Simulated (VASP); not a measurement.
Rb2Ge: single point with PBE

Rb2Ge:

```
Rb Ge
1.0
     6.14185    0.00000    0.00000
    -3.07092    5.31900    0.00000
     0.00000    0.00000    3.74895
Rb Ge
2 1
Direct
  0.66667 0.33333 0.00000
  0.00000 0.00000 0.50000
  0.33333 0.66667 0.00000
```

The cell was generated, and may not be a known phase.

```yaml
Program: VASP 6.6.1
Task: single point
Functional: PBE
Potentials_or_basis: VASP PAW PBE potentials, release 64 (Rb_sv, Ge_d)
Cutoff: 500 eV
k_mesh: 4 × 4 × 6
Occupations: gaussian, width 0.2 eV
Spin: no spin polarisation
```

```
Pressure               : 0.2 GPa
Band gap on the k mesh : zero (bands 16 and 17 overlap by 0.24 eV)
```

Stress tensor (GPa, compression positive):
```
0.15 0.00 0.00
0.00 0.15 0.00
0.00 0.00 0.29
```

Levels at points of the mesh, in eV from the Fermi level:
| k point | band 12 | band 13 | band 14 | band 15 | band 16 | band 17 | band 18 | band 19 | band 20 | band 21 |
| --- | --- | --- | --- | --- | --- | --- | --- | --- | --- | --- |
| (0.00, 0.00, 0.00) | -12.16 | -12.03 | -7.43 | -0.59 | -0.59 | 0.23 | 2.02 | 3.25 | 3.52 | 3.52 |
| (0.50, 0.00, 0.00) | -12.10 | -12.07 | -7.22 | -1.55 | -0.31 | 1.07 | 2.64 | 3.07 | 3.72 | 3.86 |
| (0.00, 0.00, 0.50) | -12.23 | -12.23 | -6.51 | -1.28 | 0.18 | 0.18 | 2.23 | 2.23 | 3.46 | 3.61 |
| (0.50, 0.00, 0.50) | -12.23 | -12.19 | -6.45 | -1.16 | -0.03 | 0.39 | 2.17 | 2.60 | 3.19 | 3.56 |

Wall time 54 s on 1 thread of Intel(R) Xeon(R) Processor (Emerald Rapids) (shared host), peak memory 0.25 GiB.
